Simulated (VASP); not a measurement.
Write the native input for VASP 6.6.1 that does the following.

* Task: relaxation of the atoms
* Functional: PBE
* Potentials or basis: VASP PAW PBE potentials, release 64 (Si, O)
* Cutoff: 520 eV
* k mesh: 2 × 2 × 2
* Occupations: gaussian, width 0.02 eV
* Spin: collinear spin, ferromagnetic start
* Starting moments: [0.0, 0.0, 0.0, 0.0, 0.0, 0.0, 0.0, 0.0, 0.0, 0.0, 0.0, 0.0, 0.0, 0.0, 0.0, 0.0, 1.0] μB
* Dipole correction: no
* Further INCAR settings: LREAL = Auto; ALGO = Normal; EDIFF = 1e-07; IBRION = 2; EDIFFG = -0.03; NSW = 80

The structure of Si16O (a cell with a defect) lies in POSCAR:

```
Si16O
1.0
    0.0000000000      5.4300000000      5.4300000000
    5.4300000000      0.0000000000      5.4300000000
    5.4300000000      5.4300000000      0.0000000000
Si O
16 1
Direct
    0.0000000000      0.0000000000      0.0000000000
    0.1250000000      0.1250000000      0.1250000000
    0.0000000000      0.0000000000      0.5000000000
    0.1250000000      0.1250000000      0.6250000000
    0.0000000000      0.5000000000      0.0000000000
    0.1250000000      0.6250000000      0.1250000000
    0.0000000000      0.5000000000      0.5000000000
    0.1250000000      0.6250000000      0.6250000000
    0.5000000000      0.0000000000      0.0000000000
    0.6250000000      0.1250000000      0.1250000000
    0.5000000000      0.0000000000      0.5000000000
    0.6250000000      0.1250000000      0.6250000000
    0.5000000000      0.5000000000      0.0000000000
    0.6250000000      0.6250000000      0.1250000000
    0.5000000000      0.5000000000      0.5000000000
    0.6250000000      0.6250000000      0.6250000000
    0.5556706900      0.3184021100      0.3056045000
```

These files were run (other wordings do the same):

INCAR

```
SYSTEM = Si16O
PREC = Accurate ; ENCUT = 520
EDIFF = 1E-7 ; ISMEAR = 0
SIGMA = 0.02 ; LREAL = Auto
LASPH = .True. ; NELM = 150
ALGO = Normal ; ISIF = 2
LWAVE = .False. ; LCHARG = .False.
ISPIN = 2 ; MAGMOM = 0 0 0 0 0 0 0 0 0 0 0 0 0 0 0 0 1
LORBIT = 11 ; GGA = PE
IBRION = 2 ; NSW = 80
EDIFFG = -0.03 ; KPAR = 2
```

KPOINTS

```
regular mesh
0
Gamma
  2 2 2
  0 0 0
```

Potentials or basis: VASP PAW PBE potentials, release 64 (Si, O).

The run is started by

```console
$ cat potpaw_PBE.64/Si/POTCAR potpaw_PBE.64/O/POTCAR > POTCAR
$ mpirun -np 4 vasp_std > vasp.out
```

Results of the run:

- Energy gained by relaxing: 140.7 meV/atom
- Ionic steps: 51
- Pressure after relaxing: 4.4 GPa
- Largest force after relaxing: 0.025 eV/Å
- Band gap on the k mesh: 0.49 eV
- Net moment: 0.00 μB per cell
- Valence electrons inside the program's atomic spheres: Si 1.72, 1.69, 1.70, 1.71, 1.68 (each value once); O 5.17

Caveat: the k points lie up to 0.50 Å⁻¹ apart.

It took 58 min on 4 MPI ranks on Intel(R) Xeon(R) Platinum 8488C (Sapphire Rapids), with other jobs on the host, peak memory 0.46 GiB a rank.
